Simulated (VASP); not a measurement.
# Ca3ZrN3 (Pm-3m) in VASP: further runs

Ca3ZrN3 is run at these levels: PBE; tasks: single point, relaxation of cell and atoms.

Everything below comes from runs of VASP 6.6.1. Logs are shortened: lines on timing, memory, paths and dates and some standing lists are left out, and cuts for length are marked.

## 1. The cell of the first run

It takes space group Pm-3m (No. 221, cubic). Conventional cell: a = 4.801 Å, b = 4.801 Å, c = 4.801 Å, α = 90.00°, β = 90.00°, γ = 90.00°. Ca (site symmetry 4/mmm) has 4 N at 2.40 Å within 3.2 Å. Zr (site symmetry m-3m) has 6 N at 2.40 Å within 3.2 Å. Within 3.2 Å of N (site symmetry 4/mmm) lie 4 Ca at 2.40 Å and 2 Zr at 2.40 Å.

The cell was generated, and may not be a known phase.

## 2. Single point, PBE

Contents of INCAR:

```
PREC = Accurate
ENCUT = 520
EDIFF = 1E-6
ISMEAR = 0
SIGMA = 0.15
LREAL = False
LASPH = True
NELM = 100
ALGO = Normal
ISIF = 2
LWAVE = False
LCHARG = True
GGA = PE
LELF = True
LVHAR = True
NBANDS = 38
```

Contents of KPOINTS:

```
regular mesh
0
Gamma
  3 3 3
```

Contents of POSCAR:

```
Ca3ZrN3
1.0
    4.8006164438      0.0000000000      0.0000000000
    0.0000000000      4.8006164438      0.0000000000
    0.0000000000      0.0000000000      4.8006164438
Ca Zr N
3 1 3
Direct
    0.0000000000      0.5000000000      0.5000000000
    0.5000000000      0.0000000000      0.5000000000
    0.5000000000      0.5000000000      0.0000000000
    0.0000000000      0.0000000000      0.0000000000
    0.5000000000      0.0000000000      0.0000000000
    0.0000000000      0.5000000000      0.0000000000
    0.0000000000      0.0000000000      0.5000000000
```

Potentials or basis: VASP PAW PBE potentials, release 64 (Ca_sv, Zr_sv, N).

On the command line:

```console
> cat potpaw_PBE.64/Ca_sv/POTCAR potpaw_PBE.64/Zr_sv/POTCAR potpaw_PBE.64/N/POTCAR > POTCAR
> mpirun -np 1 vasp_std > vasp.out
```

OUTCAR:

```text
PREC = Accurate
   ENCUT = 520
   EDIFF = 1E-6
   ISMEAR = 0
   LREAL = False
   LASPH = True
   NELM = 100
   ISIF = 2
   GGA = PE

 ion  position               nearest neighbor table
   1  0.000  0.500  0.500-   6 2.40   7 2.40   6 2.40   7 2.40   4 3.39   4 3.39   4 3.39   4 3.39

   2  0.500  0.000  0.500-   5 2.40   7 2.40   5 2.40   7 2.40   4 3.39   4 3.39   4 3.39   4 3.39

   3  0.500  0.500  0.000-   5 2.40   6 2.40   5 2.40   6 2.40   4 3.39   4 3.39   4 3.39   4 3.39

   4  0.000  0.000  0.000-   5 2.40   6 2.40   7 2.40   7 2.40   6 2.40   5 2.40   1 3.39   2 3.39
                             1 3.39   1 3.39   3 3.39   2 3.39   1 3.39   2 3.39   3 3.39   3 3.39
   5  0.500  0.000  0.000-   2 2.40   3 2.40   4 2.40   2 2.40   3 2.40   4 2.40
   6  0.000  0.500  0.000-   1 2.40   3 2.40   4 2.40   1 2.40   4 2.40   3 2.40
   7  0.000  0.000  0.500-   1 2.40   2 2.40   4 2.40   4 2.40   1 2.40   2 2.40

  LATTYP: Found a simple cubic cell.
 ALAT       =     4.8006164438

  Lattice vectors:

 A1 = (   4.8006164438,   0.0000000000,   0.0000000000)
 A2 = (   0.0000000000,   4.8006164438,   0.0000000000)
 A3 = (   0.0000000000,   0.0000000000,   4.8006164438)

Analysis of symmetry for initial positions (statically):
=====================================================================
 Subroutine PRICEL returns:
 Original cell was already a primitive cell.

 Routine SETGRP: Setting up the symmetry group for a
 simple cubic supercell.

 Subroutine GETGRP returns: Found 48 space group operations
 (whereof 48 operations were pure point group operations)
 out of a pool of 48 trial point group operations.

The static configuration has the point symmetry O_h .

Analysis of symmetry for dynamics (positions and initial velocities):
=====================================================================
 Subroutine PRICEL returns:
 Original cell was already a primitive cell.

 Routine SETGRP: Setting up the symmetry group for a
 simple cubic supercell.

 Subroutine GETGRP returns: Found 48 space group operations
 (whereof 48 operations were pure point group operations)
 out of a pool of 48 trial point group operations.

The dynamic configuration has the point symmetry O_h .

 Subroutine INISYM returns: Found 48 space group operations
 (whereof 48 operations are pure point group operations),
 and found     1 'primitive' translations

----------------------------------------------------------------------------------------

                                     Primitive cell

  volume of cell :     110.6346

  direct lattice vectors                    reciprocal lattice vectors
     4.800616444  0.000000000  0.000000000     0.208306581  0.000000000  0.000000000
     0.000000000  4.800616444  0.000000000     0.000000000  0.208306581  0.000000000
     0.000000000  0.000000000  4.800616444     0.000000000  0.000000000  0.208306581

  length of vectors
     4.800616444  4.800616444  4.800616444     0.208306581  0.208306581  0.208306581

  position of ions in fractional coordinates (direct lattice)
     0.000000000  0.500000000  0.500000000
     0.500000000  0.000000000  0.500000000
     0.500000000  0.500000000  0.000000000
     0.000000000  0.000000000  0.000000000
     0.500000000  0.000000000  0.000000000
     0.000000000  0.500000000  0.000000000
     0.000000000  0.000000000  0.500000000

  ion indices of the primitive-cell ions
   primitive index   ion index
                 1           1
                 2           2
                 3           3
                 4           4
                 5           5
                 6           6
                 7           7

----------------------------------------------------------------------------------------

 KPOINTS: regular mesh

Automatic generation of k-mesh.
 Grid dimensions read from file:
 generate k-points for:    3    3    3

 Generating k-lattice:

  Cartesian coordinates                     Fractional coordinates (reciprocal lattice)
     0.069435527  0.000000000  0.000000000     0.333333333  0.000000000  0.000000000
     0.000000000  0.069435527  0.000000000     0.000000000  0.333333333  0.000000000
     0.000000000  0.000000000  0.069435527     0.000000000  0.000000000  0.333333333

  Length of vectors
     0.069435527  0.069435527  0.069435527

  Shift w.r.t. Gamma in fractional coordinates (k-lattice)
     0.000000000  0.000000000  0.000000000

 Subroutine IBZKPT returns following result:
 ===========================================

 Found      4 irreducible k-points:

 Following reciprocal coordinates:
            Coordinates               Weight
  0.000000  0.000000  0.000000      1.000000
  0.333333  0.000000  0.000000      6.000000
  0.333333  0.333333  0.000000     12.000000
  0.333333  0.333333  0.333333      8.000000
   k-points           NKPTS =      4   k-points in BZ     NKDIM =      4   number of bands    NBANDS=     38
   number of dos      NEDOS =    301   number of ions     NIONS =      7
   total plane-waves  NPLWV =  46656
   dimension x,y,z NGX =    36 NGY =   36 NGZ =   36
   dimension x,y,z NGXF=    72 NGYF=   72 NGZF=   72
   ions per type =               3   1   3
   NGX,Y,Z   is equivalent  to a cutoff of  12.47, 12.47, 12.47 a.u.
   NGXF,Y,Z  is equivalent  to a cutoff of  24.93, 24.93, 24.93 a.u.
 SYSTEM =  unknown system
   PREC   = accura    normal or accurate (medium, high low for compatibility)
   ISTART =      0    job   : 0-new  1-cont  2-samecut
   ICHARG =      2    charge: 1-file 2-atom 10-const
   ISPIN  =      1    spin polarized calculation?
   LNONCOLLINEAR =      F non collinear calculations
   LSORBIT =      F    spin-orbit coupling
   LASPH  =      T    aspherical Exc in radial PAW
   ENCUT  =  520.0 eV  38.22 Ry    6.18 a.u.   8.93  8.93  8.93*2*pi/ulx,y,z
   NELM   =    100;   NELMIN=  2; NELMDL= -5     # of ELM steps
   EDIFF  = 0.1E-05   stopping-criterion for ELM
   LREAL  =      F    real-space projection
   EDIFFG = 0.1E-04   stopping-criterion for IOM
   NSW    =      0    number of steps for IOM
   IBRION =     -1    ionic relax: 0-MD 1-quasi-New 2-CG
   NFREE  =      0    steps in history (QN), initial steepest desc. (CG)
   ISIF   =      2    stress and relaxation
   ISYM   =      2    0-nonsym 1-usesym 2-fastsym
   POTIM  = 0.5000    time-step for ionic-motion
   TEBEG  =    0.0;   TEEND  =   0.0 temperature during run
   PSTRESS=    0.0 pullay stress
   NELECT =      57.0000    total number of electrons
   NUPDOWN=      -1.0000    fix difference up-down
   EMIN   =  10.00;   EMAX   =-10.00  energy-range for DOS
   EFERMI =   0.00;   METHOD = LEGACY
   ISMEAR =     0;   SIGMA  =   0.15  broadening in eV -4-tet -1-fermi 0-gaus
   EFERMI_NEDOS =   21; number of points for ismear=-14 and -15
   IALGO  =     38    algorithm
   IMIX   =      4    mixing-type and parameters
     AMIX     =   0.40;   BMIX     =  1.00
     AMIX_MAG =   1.60;   BMIX_MAG =  1.00
  volume/ion in A,a.u.               =      15.80       106.66
  Fermi-wavevector in a.u.,A,eV,Ry     =   1.312410  2.480095 23.434937  1.722419
  Thomas-Fermi vector in A             =   2.442804
   LORBIT       =      0    0 simple, 1 ext, 2 COOP (PROOUT), +10 PAW based schemes
   GGA     = PE    functional components
   LHFCALC =     F    Hartree Fock is set to
   AEXX    =    0.0000 exact exchange contribution
   IVDW    =     0    specifies the selected vdW correction
   LEPSILON=     F    determine dielectric tensor
   LRPA    =     F    only Hartree local field effects (RPA)
 non-spin polarized calculation
 Gauss-broadening in eV      SIGMA  =   0.15
  energy-cutoff  :      520.00
  volume of cell :      110.63
 maximum number of plane-waves:      3007
 NGX is ok and might be reduce to    36

 number of electron      56.9999976 magnetization

 Free energy of the ion-electron system (eV)
  ---------------------------------------------------
  ext. energy  EPLUGINS =         0.00000000
  ---------------------------------------------------
  free energy    TOTEN  =       -46.23105613 eV

  energy without entropy =      -46.18457528  energy(sigma->0) =      -46.20781570

 E-fermi :   5.3538     XC(G=0): -10.5302

 val. band max:        4.8100323762   @ k =   0.0000   0.0000   0.0000
 cond. band min:       5.3695528285   @ k =   0.3333   0.3333   0.0000
 fundamental gap:      0.5595204523
 Fermi energy:         5.3538249349

 k-point     1 :       0.0000    0.0000    0.0000
  band No.  band energies     occupation
      1     -43.8591      2.00000
      2     -34.1724      2.00000
      3     -34.0738      2.00000
      4     -34.0738      2.00000
      5     -21.8484      2.00000
      6     -21.8484      2.00000
[... 30 lines left out ...]
     37       8.8926      0.00000
     38      10.3797      0.00000

 k-point     2 :       0.3333    0.0000    0.0000
  band No.  band energies     occupation
      1     -43.8588      2.00000
      2     -34.1516      2.00000
      3     -34.0946      2.00000
      4     -34.0733      2.00000
      5     -21.8620      2.00000
      6     -21.8466      2.00000
[... 30 lines left out ...]
     37       9.2447      0.00000
     38      10.1203      0.00000

 k-point     3 :       0.3333    0.3333    0.0000
  band No.  band energies     occupation
      1     -43.8586      2.00000
      2     -34.1341      2.00000
      3     -34.0981      2.00000
      4     -34.0864      2.00000
      5     -21.8647      2.00000
      6     -21.8625      2.00000
[... 30 lines left out ...]
     37       9.6033      0.00000
     38      10.5151      0.00000

 k-point     4 :       0.3333    0.3333    0.3333
  band No.  band energies     occupation
      1     -43.8584      2.00000
      2     -34.1223      2.00000
      3     -34.0974      2.00000
      4     -34.0974      2.00000
      5     -21.8664      2.00000
      6     -21.8664      2.00000
[... 30 lines left out ...]
     37      10.5059      0.00000
     38      11.0223      0.00000

------------------------ aborting loop because EDIFF is reached ----------------------------------------

  FORCE on cell =-STRESS in cart. coord.  units (eV):
  Direction    XX          YY          ZZ          XY          YZ          ZX
  --------------------------------------------------------------------------------------
  -------------------------------------------------------------------------------------
  Total        0.1350721      0.1350721      0.1350721     -0.0000000      0.0000000     -0.0000000
  in kB        1.9560739      1.9560739      1.9560739     -0.0000000      0.0000000     -0.0000000
  external PRESSURE =       1.9560739 kB  Pullay stress =       0.0000000 kB

 VOLUME and BASIS-vectors are now :
 -----------------------------------------------------------------------------
  energy-cutoff  :      520.00
  volume of cell :      110.63
      direct lattice vectors                 reciprocal lattice vectors
     4.800616444  0.000000000  0.000000000     0.208306581  0.000000000  0.000000000
     0.000000000  4.800616444  0.000000000     0.000000000  0.208306581  0.000000000
     0.000000000  0.000000000  4.800616444     0.000000000  0.000000000  0.208306581

 POSITION                                       TOTAL-FORCE (eV/Angst)
 -----------------------------------------------------------------------------------
      0.00000      2.40031      2.40031         0.000000      0.000000      0.000000
      2.40031      0.00000      2.40031         0.000000      0.000000      0.000000
      2.40031      2.40031      0.00000         0.000000      0.000000      0.000000
      0.00000      0.00000      0.00000         0.000000      0.000000      0.000000
      2.40031      0.00000      0.00000         0.000000      0.000000      0.000000
      0.00000      2.40031      0.00000         0.000000      0.000000      0.000000
      0.00000      0.00000      2.40031         0.000000      0.000000      0.000000
 -----------------------------------------------------------------------------------
    total drift:                                0.000000      0.000000      0.000000

  FREE ENERGIE OF THE ION-ELECTRON SYSTEM (eV)
  ---------------------------------------------------
  free  energy   TOTEN  =       -46.2310561310 eV

  energy  without entropy=      -46.1845752778  energy(sigma->0) =      -46.20781570
```

It took 15 s on 1 thread of AMD EPYC 9R45 (Zen 5), shared host; peak memory 0.17 GiB.

Results:

- Free energy: -46.2311 eV
- Pressure: 0.2 GPa
- Band gap on the k mesh: zero (an odd number of electrons rules out a gap without spin polarisation)

Caveat: the k points lie up to 0.44 Å⁻¹ apart, too coarse for converged energies and pressures of a metal; an odd number of electrons without spin polarisation forces a metal; a magnetic or distorted state may lie lower.

[end of part 1 of 2]

The gap in the log of VASP goes by the Fermi energy; the results here count the filled bands.